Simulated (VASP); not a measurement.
# InSb (Imm2) in VASP: notebook, part 2 of 2

VASP 6.6.1.

## (4) Single point, PBEsol

File INCAR:

```
ALGO = Normal
EDIFF = 1E-6
ENCUT = 500
GGA = PS
GGA_COMPAT = False
ISIF = 2
ISMEAR = 0
LASPH = True
LCHARG = False
LREAL = False
LWAVE = False
NBANDS = 26
NELM = 120
PREC = Accurate
SIGMA = 0.1
```

File KPOINTS:

```
k-points
0
Gamma
  10 8 10
```

File POSCAR:

```
InSb
1.0
    4.5812738695      0.0000000000      0.0000000000
    0.0000000000      6.4788996392      0.0000000000
    0.0000000000      0.0000000000      4.6437956174
In Sb
2 2
Direct
    0.0000000000      0.0000000000      0.0000000000
    0.5000000000      0.5000000000      0.5000000000
    0.0000000000      0.2500000000      0.5000000000
    0.5000000000      0.7500000000      0.0000000000
```

Potentials or basis: VASP PAW PBE potentials, release 64 (In_d, Sb).

Started as:

```sh
$ cat potpaw_PBE.64/In_d/POTCAR potpaw_PBE.64/Sb/POTCAR > POTCAR
$ mpirun -np 1 vasp_std > vasp.out
```

OUTCAR:

```text
EDIFF = 1E-6
   ENCUT = 500
   GGA = PS
   ISIF = 2
   ISMEAR = 0
   LASPH = True
   LREAL = False
   NELM = 120
   PREC = Accurate

 ion  position               nearest neighbor table
   1  0.000  0.000  0.000-   4 2.81   4 2.81   3 2.83   3 2.83
   2  0.500  0.500  0.500-   3 2.81   3 2.81   4 2.83   4 2.83
   3  0.000  0.250  0.500-   2 2.81   2 2.81   1 2.83   1 2.83
   4  0.500  0.750  0.000-   1 2.81   1 2.81   2 2.83   2 2.83

  LATTYP: Found a simple orthorhombic cell.
 ALAT       =     4.5812738695
 B/A-ratio  =     1.0136472409
 C/A-ratio  =     1.4142135624

  Lattice vectors:

 A1 = (  -4.5812738695,   0.0000000000,   0.0000000000)
 A2 = (   0.0000000000,   0.0000000000,   4.6437956174)
 A3 = (   0.0000000000,   6.4788996392,   0.0000000000)

Analysis of symmetry for initial positions (statically):
=====================================================================
 Subroutine PRICEL returns following result:

  LATTYP: Found a body centered orthorhombic cell.
 ALAT       =     4.5812738695
 B/A-ratio  =     1.0136472409
 C/A-ratio  =     1.4142135624

  Lattice vectors:

 A1 = (   2.2906369348,   3.2394498196,   2.3218978087)
 A2 = (  -2.2906369348,   3.2394498196,  -2.3218978087)
 A3 = (  -2.2906369348,  -3.2394498196,   2.3218978087)

   2 primitive cells build up your supercell.

 Routine SETGRP: Setting up the symmetry group for a
 simple orthorhombic supercell.

 Subroutine GETGRP returns: Found  4 space group operations
 (whereof  4 operations were pure point group operations)
 out of a pool of  8 trial point group operations.

The static configuration has the point symmetry C_2v.

Analysis of symmetry for dynamics (positions and initial velocities):
=====================================================================
 Subroutine PRICEL returns following result:

  LATTYP: Found a body centered orthorhombic cell.
 ALAT       =     4.5812738695
 B/A-ratio  =     1.0136472409
 C/A-ratio  =     1.4142135624

  Lattice vectors:

 A1 = (   2.2906369348,   3.2394498196,   2.3218978087)
 A2 = (  -2.2906369348,   3.2394498196,  -2.3218978087)
 A3 = (  -2.2906369348,  -3.2394498196,   2.3218978087)

   2 primitive cells build up your supercell.

 Routine SETGRP: Setting up the symmetry group for a
 simple orthorhombic supercell.

 Subroutine GETGRP returns: Found  4 space group operations
 (whereof  4 operations were pure point group operations)
 out of a pool of  8 trial point group operations.

The dynamic configuration has the point symmetry C_2v.

 Subroutine INISYM returns: Found  4 space group operations
 (whereof  4 operations are pure point group operations),
 and found     2 'primitive' translations

----------------------------------------------------------------------------------------

                                     Primitive cell

  volume of cell :      68.9177

  direct lattice vectors                    reciprocal lattice vectors
     2.290636935  3.239449820  2.321897809     0.000000000  0.154347197  0.215341088
    -2.290636935  3.239449820 -2.321897809    -0.218279900  0.154347197  0.000000000
[... 36 lines left out ...]
 ===========================================

 Found    180 irreducible k-points:

 Following reciprocal coordinates:
            Coordinates               Weight
  0.000000  0.000000  0.000000      1.000000
  0.100000  0.000000  0.000000      2.000000
  0.200000  0.000000  0.000000      2.000000
  0.300000  0.000000  0.000000      2.000000
  0.400000  0.000000  0.000000      2.000000
  0.500000  0.000000  0.000000      1.000000
[... 16 lines left out ...]
  0.400000  0.375000  0.000000      4.000000
  0.500000  0.375000  0.000000      2.000000
 [... further k-points ...]
   k-points           NKPTS =    180   k-points in BZ     NKDIM =    180   number of bands    NBANDS=     26
   number of dos      NEDOS =    301   number of ions     NIONS =      4
   total plane-waves  NPLWV =  62208
   dimension x,y,z NGX =    36 NGY =   48 NGZ =   36
   dimension x,y,z NGXF=    72 NGYF=   96 NGZF=   72
   ions per type =               2   2
   NGX,Y,Z   is equivalent  to a cutoff of  13.06, 12.32, 12.89 a.u.
   NGXF,Y,Z  is equivalent  to a cutoff of  26.13, 24.63, 25.78 a.u.
 SYSTEM =  unknown system
   PREC   = accura    normal or accurate (medium, high low for compatibility)
   ISTART =      0    job   : 0-new  1-cont  2-samecut
   ICHARG =      2    charge: 1-file 2-atom 10-const
   ISPIN  =      1    spin polarized calculation?
   LNONCOLLINEAR =      F non collinear calculations
   LSORBIT =      F    spin-orbit coupling
   LASPH  =      T    aspherical Exc in radial PAW
   ENCUT  =  500.0 eV  36.75 Ry    6.06 a.u.   8.35 11.81  8.47*2*pi/ulx,y,z
   NELM   =    120;   NELMIN=  2; NELMDL= -5     # of ELM steps
   EDIFF  = 0.1E-05   stopping-criterion for ELM
   LREAL  =      F    real-space projection
   EDIFFG = 0.1E-04   stopping-criterion for IOM
   NSW    =      0    number of steps for IOM
   IBRION =     -1    ionic relax: 0-MD 1-quasi-New 2-CG
   NFREE  =      0    steps in history (QN), initial steepest desc. (CG)
   ISIF   =      2    stress and relaxation
   ISYM   =      2    0-nonsym 1-usesym 2-fastsym
   POTIM  = 0.5000    time-step for ionic-motion
   TEBEG  =    0.0;   TEEND  =   0.0 temperature during run
   PSTRESS=    0.0 pullay stress
   NELECT =      36.0000    total number of electrons
   NUPDOWN=      -1.0000    fix difference up-down
   EMIN   =  10.00;   EMAX   =-10.00  energy-range for DOS
   EFERMI =   0.00;   METHOD = LEGACY
   ISMEAR =     0;   SIGMA  =   0.10  broadening in eV -4-tet -1-fermi 0-gaus
   EFERMI_NEDOS =   21; number of points for ismear=-14 and -15
   IALGO  =     38    algorithm
   IMIX   =      4    mixing-type and parameters
     AMIX     =   0.40;   BMIX     =  1.00
     AMIX_MAG =   1.60;   BMIX_MAG =  1.00
  volume/ion in A,a.u.               =      34.46       232.54
  Fermi-wavevector in a.u.,A,eV,Ry     =   1.046459  1.977520 14.899413  1.095076
  Thomas-Fermi vector in A             =   2.181298
   LORBIT       =      0    0 simple, 1 ext, 2 COOP (PROOUT), +10 PAW based schemes
   GGA     = PS    functional components
   LHFCALC =     F    Hartree Fock is set to
   AEXX    =    0.0000 exact exchange contribution
   IVDW    =     0    specifies the selected vdW correction
   LEPSILON=     F    determine dielectric tensor
   LRPA    =     F    only Hartree local field effects (RPA)
 non-spin polarized calculation
 Gauss-broadening in eV      SIGMA  =   0.10
  energy-cutoff  :      500.00
  volume of cell :      137.84
 maximum number of plane-waves:      3531
 NGX is ok and might be reduce to    36
   NGX = 17   NGY = 23   NGZ = 17

 number of electron      35.9999985 magnetization

 Free energy of the ion-electron system (eV)
  ---------------------------------------------------
  ext. energy  EPLUGINS =         0.00000000
  ---------------------------------------------------
  free energy    TOTEN  =       -15.39680622 eV

  energy without entropy =      -15.39653745  energy(sigma->0) =      -15.39667184

 E-fermi :   4.8761     XC(G=0):  -8.8117

 val. band max:        4.8436645628   @ k =   0.0000   0.0000   0.0000
 cond. band min:       5.2292808216   @ k =   0.5000   0.5000   0.0000
 fundamental gap:      0.3856162588
 Fermi energy:         4.8761303138

 k-point     1 :       0.0000    0.0000    0.0000
  band No.  band energies     occupation
      1      -9.7706      2.00000
      2      -9.6951      2.00000
      3      -9.6911      2.00000
      4      -9.6898      2.00000
      5      -9.6529      2.00000
      6      -9.6461      2.00000
[... 685 lines left out ...]
     25      10.9610      0.00000
     26      10.9610      0.00000

 [... further k-points ...]

------------------------ aborting loop because EDIFF is reached ----------------------------------------

  FORCE on cell =-STRESS in cart. coord.  units (eV):
  Direction    XX          YY          ZZ          XY          YZ          ZX
  --------------------------------------------------------------------------------------
  -------------------------------------------------------------------------------------
  Total        0.7066410      0.3074919     -0.3823518      0.0000000      0.0000000      0.0000000
  in kB        8.2138885      3.5742396     -4.4444003      0.0000000      0.0000000      0.0000000
  external PRESSURE =       2.4479092 kB  Pullay stress =       0.0000000 kB

 VOLUME and BASIS-vectors are now :
 -----------------------------------------------------------------------------
  energy-cutoff  :      500.00
  volume of cell :      137.84
      direct lattice vectors                 reciprocal lattice vectors
     4.581273870  0.000000000  0.000000000     0.218279900  0.000000000  0.000000000
     0.000000000  6.478899639  0.000000000     0.000000000  0.154347197  0.000000000
     0.000000000  0.000000000  4.643795617     0.000000000  0.000000000  0.215341088

 POSITION                                       TOTAL-FORCE (eV/Angst)
 -----------------------------------------------------------------------------------
      0.00000      0.00000      0.00000         0.000000      0.101008      0.000000
      2.29064      3.23945      2.32190        -0.000000      0.101008     -0.000000
      0.00000      1.61972      2.32190         0.000000     -0.101008      0.000000
      2.29064      4.85917      0.00000         0.000000     -0.101008      0.000000
 -----------------------------------------------------------------------------------
    total drift:                                0.000000     -0.000386      0.000000

  FREE ENERGIE OF THE ION-ELECTRON SYSTEM (eV)
  ---------------------------------------------------
  free  energy   TOTEN  =       -15.3968062236 eV

  energy  without entropy=      -15.3965374499  energy(sigma->0) =      -15.39667184
```

OSZICAR:

```text
N       E                     dE             d eps       ncg     rms          rms(c)
DAV:   1     0.282552772951E+03    0.28255E+03   -0.15118E+04  9360   0.136E+03
DAV:   2     0.980602521066E+01   -0.27275E+03   -0.26586E+03  9720   0.342E+02
DAV:   3    -0.147113524558E+02   -0.24517E+02   -0.24220E+02 12008   0.120E+02
DAV:   4    -0.156278158997E+02   -0.91646E+00   -0.91476E+00 10892   0.260E+01
DAV:   5    -0.156812583960E+02   -0.53442E-01   -0.53438E-01 14706   0.551E+00    0.567E+00
DAV:   6    -0.154411586724E+02    0.24010E+00   -0.39361E-01 12904   0.844E+00    0.314E+00
DAV:   7    -0.153984030815E+02    0.42756E-01   -0.19503E-01 14438   0.348E+00    0.853E-01
DAV:   8    -0.153960072662E+02    0.23958E-02   -0.19261E-02 12738   0.158E+00    0.418E-01
DAV:   9    -0.153966046018E+02   -0.59734E-03   -0.16109E-03 12172   0.352E-01    0.110E-01
DAV:  10    -0.153967732602E+02   -0.16866E-03   -0.17582E-04 10218   0.104E-01    0.292E-02
DAV:  11    -0.153967998917E+02   -0.26631E-04   -0.25288E-05 11210   0.399E-02    0.104E-02
DAV:  12    -0.153968066350E+02   -0.67433E-05   -0.13875E-05  8738   0.292E-02    0.411E-03
DAV:  13    -0.153968062236E+02    0.41138E-06   -0.12065E-06  7898   0.102E-02
   1 F= -.15396806E+02 E0= -.15396672E+02  d E =-.268774E-03
```

stdout:

```text
POSCAR found type information on POSCAR InSb
 POSCAR found :  2 types and       4 ions
 scaLAPACK will be used
 -----------------------------------------------------------------------------
|                                                                             |
|                                                                             |
|     You enforced a specific xc type in the INCAR file but a different       |
|     I HOPE YOU KNOW WHAT YOU ARE DOING!                                     |
|                                                                             |
 -----------------------------------------------------------------------------

 LDA part: xc-table for (Slater+PW92), standard interpolation
 POSCAR, INCAR and KPOINTS ok, starting setup
 FFT: planning ... GRIDC
 FFT: planning ... GRID_SOFT
 FFT: planning ... GRID
 WAVECAR not read
 entering main loop
```

Wall time 14 min (1 thread of Oxide Virtual Turin-like, shared host); peak memory 0.59 GiB.

Results:

* Free energy: -15.3968 eV
* Pressure: 0.2 GPa
* Largest force: 0.101 eV/Å
* Band gap on the k mesh: 0.02 eV

Forces in eV/Å, atoms in the order of the input:
```
In   0.000  0.101  0.000
In   0.000  0.101  0.000
Sb   0.000 -0.101  0.000
Sb   0.000 -0.101  0.000
```

Levels at points of the mesh, in eV from the valence-band top:
| k point | band 15 | band 16 | band 17 | band 18 | band 19 | band 20 | band 21 | band 22 |
| --- | --- | --- | --- | --- | --- | --- | --- | --- |
| (0.00, 0.00, 0.00) | -2.21 | -0.35 | -0.03 | 0.00 | 0.02 | 1.18 | 1.31 | 2.86 |
| (0.50, 0.00, 0.00) | -2.70 | -2.70 | -1.10 | -1.10 | 1.88 | 1.88 | 4.36 | 4.36 |
| (0.00, 0.50, 0.00) | -1.48 | -1.48 | -1.39 | -1.39 | 1.48 | 1.48 | 2.44 | 2.44 |
| (0.50, 0.50, 0.00) | -1.04 | -1.04 | -1.00 | -1.00 | 0.41 | 0.41 | 3.70 | 3.70 |
| (0.00, 0.00, 0.50) | -2.72 | -2.72 | -1.05 | -1.05 | 1.99 | 1.99 | 4.39 | 4.39 |
| (0.50, 0.00, 0.50) | -2.23 | -2.23 | -2.22 | -2.22 | 1.28 | 1.28 | 1.29 | 1.29 |
| (0.00, 0.50, 0.50) | -0.99 | -0.99 | -0.95 | -0.95 | 0.48 | 0.48 | 3.76 | 3.76 |
| (0.50, 0.50, 0.50) | -2.84 | -2.84 | -2.71 | -2.71 | 3.47 | 3.47 | 3.94 | 3.94 |

Caveat: the smearing spreads over this small gap; semilocal functionals underestimate gaps, and a narrow one can read as zero; the PAW data sets were made with another functional, which shifts forces and pressure a little; spin-orbit coupling is left out, which moves the levels of the heavy elements.

## (5) The runs side by side

| cell | k mesh | gap on the mesh (eV) | pressure (GPa) | largest force (eV/Å) |
| --- | --- | --- | --- | --- |
| a = 4.581, b = 6.479, c = 4.644 Å, 4 atoms, atomic positions A | 4 × 4 × 4 | 0.01 | 0.4 | 0.11 |
| a = 4.581, b = 6.479, c = 4.631 Å, 4 atoms, atomic positions B | 10 × 8 × 10 | 0.01 | 0.4 | - |
| a = 4.581, b = 6.479, c = 4.644 Å, 4 atoms, atomic positions A | 10 × 8 × 10 | 0.02 | 0.2 | 0.10 |

Alike in all rows: task single point; level PBEsol; potentials or basis VASP PAW PBE potentials, release 64 (In_d, Sb); no spin polarisation; cutoff (eV) 500; smearing gaussian 0.1 eV.

Caveats: the smearing spreads over this small gap; semilocal functionals underestimate gaps, and a narrow one can read as zero; the PAW data sets were made with another functional, which shifts forces and pressure a little; spin-orbit coupling is left out, which moves the levels of the heavy elements.

Absolute energies hang on the potentials; compare differences alone.

The gap in the log of VASP goes by the Fermi energy; the results here count the filled bands.